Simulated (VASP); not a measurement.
Write the native input for VASP 6.6.1 that does the following.

```yaml
Task: single point
Functional: PBE
Potentials_or_basis: VASP PAW PBE potentials, release 64 (Al, N, C)
Cutoff: 520 eV
k_mesh: 1 × 1 × 1
Occupations: fermi-dirac, width 0.01 eV
Spin: no spin polarisation
Dipole_correction: no
Further_INCAR_settings: LREAL = Auto; ALGO = Normal; EDIFF = 1e-06; NBANDS = 88
```

The structure of Al16CN16 (a cell with a defect) lies in POSCAR:

```
Al16CN16
1.0
    6.2595139100      0.0000000600      0.0000000000
   -3.1297570100      5.4208980300      0.0000000000
    0.0000000000      0.0000000000     10.0348065900
Al N C
16 16 1
Direct
    0.3885493498      0.1941796305      0.2598325116
    0.1603239575      0.3240101512      0.5017179908
    0.3423789944      0.1711679457      0.7453757014
    0.1699924068      0.3251830195      0.9904812724
    0.2805081187      0.6401153396      0.2582130484
    0.1603580117      0.8362557210      0.5017406120
    0.3255608524      0.6627781893      0.7474639329
    0.1699226099      0.8448275478      0.9904263636
    0.8173575416      0.1260909073      0.2491896558
    0.6787635950      0.3393500393      0.4988675123
    0.8304323339      0.1628272558      0.7487724783
    0.6805906516      0.3402908428      0.9959978710
    0.8173485531      0.6913478044      0.2492659901
    0.6538031189      0.8269845579      0.4999290176
    0.8303707234      0.6675131925      0.7486928555
    0.6632326519      0.8315952330      1.0020146288
    0.3459472483      0.1729602686      0.4454371851
    0.1811018912      0.3077327741      0.1849356022
    0.3543954241      0.1772339146      0.9350179215
    0.1635185511      0.3261472510      0.6922013830
    0.3101900114      0.6550750377      0.4478116205
    0.1816084045      0.8732813203      0.1848180115
    0.3240318653      0.6620705574      0.9361856570
    0.1635334138      0.8373073917      0.6921917167
    0.8302901527      0.1567219943      0.4404126737
    0.7122800812      0.3562359865      0.1949852229
    0.8331339436      0.1650005119      0.9406425441
    0.6759305782      0.3378718709      0.6871329246
    0.8302097835      0.6735662486      0.4405327557
    0.5851701088      0.7925664606      0.1905438817
    0.8329880450      0.6680477902      0.9405126960
    0.6577177435      0.8288916220      0.6909642889
    0.0365720097      0.0178723151      0.1627610842
```

These files were run (other wordings do the same):

INCAR

```
SYSTEM = Al16CN16
PREC = Accurate
ENCUT = 520
EDIFF = 1E-6
ISMEAR = -1
SIGMA = 0.01
LREAL = Auto
LASPH = .True.
NELM = 120
ALGO = Normal
ISIF = 2
LWAVE = .False.
LCHARG = .False.
GGA = PE
NBANDS = 88
GGA_COMPAT = .False.
```

KPOINTS

```
regular mesh
0
Gamma
  1 1 1
  0 0 0
```

Potentials or basis: VASP PAW PBE potentials, release 64 (Al, N, C).

Launch:

```console
$ cat potpaw_PBE.64/Al/POTCAR potpaw_PBE.64/N/POTCAR potpaw_PBE.64/C/POTCAR > POTCAR
$ mpirun -np 1 vasp_gam > vasp.out
```

It gave:

- Pressure: 3.4 GPa
- Largest force: 0.023 eV/Å
- Band gap on the k mesh: 2.11 eV

Caveat: the k points lie up to 1.16 Å⁻¹ apart.

Run time: 74 s on 1 thread of Intel Xeon 8481C, on a shared host, peak memory 0.41 GiB.
